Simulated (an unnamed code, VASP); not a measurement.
One calculation of Na3Sb2, two programs

INCAR

```
PREC     = Accurate       # precision mode
ENCUT    = 600            # plane-wave cutoff, eV
EDIFF    = 1E-6           # SCF threshold, eV
ISMEAR   = 0              # smearing method
SIGMA    = 0.1            # smearing width, eV
LREAL    = F              # projectors in reciprocal space
LASPH    = T              # aspherical terms in the spheres
NELM     = 80             # most SCF steps
ALGO     = Fast           # electronic algorithm
ISIF     = 3              # what is computed and relaxed
LWAVE    = F              # write WAVECAR
LCHARG   = F              # write CHGCAR
GGA      = PE             # functional
IBRION   = 2              # ionic algorithm
NSW      = 90             # ionic steps
EDIFFG   = -0.04          # ionic threshold
```

KPOINTS

```
regular mesh
0
Gamma
  3 3 3
```

POSCAR

```
Na3Sb2
1.0
    3.3639038426      1.9421507890      6.1228101529
   -3.3639038426      1.9421507890      6.1228101529
    0.0000000000     -3.8843015782      6.1228101529
Na Sb
6 4
Direct
    0.0562500000      0.4437500000      0.7500000000
    0.7500000000      0.0562500000      0.4437500000
    0.4437500000      0.7500000000      0.0562500000
    0.9437500000      0.5562500000      0.2500000000
    0.2500000000      0.9437500000      0.5562500000
    0.5562500000      0.2500000000      0.9437500000
    0.8521800000      0.8521800000      0.8521800000
    0.6478200000      0.6478200000      0.6478200000
    0.1478200000      0.1478200000      0.1478200000
    0.3521800000      0.3521800000      0.3521800000
```

Input for the unnamed code:

```yaml
crystal:
  lattice:
    - [3.3639038426, 1.942150789, 6.1228101529]
    - [-3.3639038426, 1.942150789, 6.1228101529]
    - [0.0, -3.8843015782, 6.1228101529]
  atoms:
    - { symbol: Na, position: [0.05625, 0.44375, 0.75] }
    - { symbol: Na, position: [0.75, 0.05625, 0.44375] }
    - { symbol: Na, position: [0.44375, 0.75, 0.05625] }
    - { symbol: Na, position: [0.94375, 0.55625, 0.25] }
    - { symbol: Na, position: [0.25, 0.94375, 0.55625] }
    - { symbol: Na, position: [0.55625, 0.25, 0.94375] }
    - { symbol: Sb, position: [0.85218, 0.85218, 0.85218] }
    - { symbol: Sb, position: [0.64782, 0.64782, 0.64782] }
    - { symbol: Sb, position: [0.14782, 0.14782, 0.14782] }
    - { symbol: Sb, position: [0.35218, 0.35218, 0.35218] }
basis:
  ecutwfc: 420
kpoints:
  mp_grid: { grid: [3, 3, 3] }
hamiltonian:
  xc: pbe
scf:
  occupations: { method: gaussian, width: 0.1 }
  lower_state_search: "off"
output:
  forces: true
  stress: true
  eigenvalues: true
relax:
  adjacent_minimum: "off"
  f_tol: 0.04
  max_steps: 70
  cell: { stress_tol: 0.4 }
```

Alike in both runs: task relaxation of cell and atoms; functional PBE; k mesh 3 × 3 × 3; occupations gaussian, width 0.1 eV; no spin polarisation.

|  | VASP | unnamed code |
| --- | --- | --- |
| version | VASP 6.6.1 | unnamed code |
| potentials or method | VASP PAW PBE potentials, release 64 (Na_pv, Sb) | scalar-relativistic, plane waves, PAW |
| plane-wave cutoff (eV) | 600 | 420 |
| valence electrons in the cell | 62 | 114 |

|  | VASP | unnamed code | unnamed code less VASP |
| --- | --- | --- | --- |
| gap on the k mesh at the Fermi level, each at its own relaxed structure (eV) | none | none | - |
| relaxed volume (Å³/atom) | 31.06 | 30.86 | -0.206 |
| relaxed length of the cell vector where the two differ most in proportion (Å) | 6.803 | 6.790 | -0.0128 |

A gap of «none» marks a metal or a gap that the smearing closes. VASP's potentials hold 62 valence electrons a cell and the unnamed code's 114, so a difference there can come from the potentials and not from the codes.

The k mesh is coarse, so the values compare programs but aren't converged. Spin-orbit coupling is off throughout. Noted on VASP's run: the volume moved by over 15 %.

How long it took:

|  | unnamed code | VASP |
| --- | --- | --- |
| wall time | 222 s | not given |
| run on | 1 thread | 1 core |
| processor | Arm Neoverse V1 | Intel Xeon 6975P-C (Granite Rapids) |
| launch command | `dft run input.yaml --threads 1 --pin off --max-ram 2560MiB --backend cpu --events-out ev --progress --plain --runs-dir out` | `mpirun -np 1 vasp_std > vasp.out` |

Each run was timed once on a host shared with other jobs, which can slow it. The unnamed code's time covers its whole relaxation, of 22 steps. The unnamed code was a development build. These times show the scale of the cost.
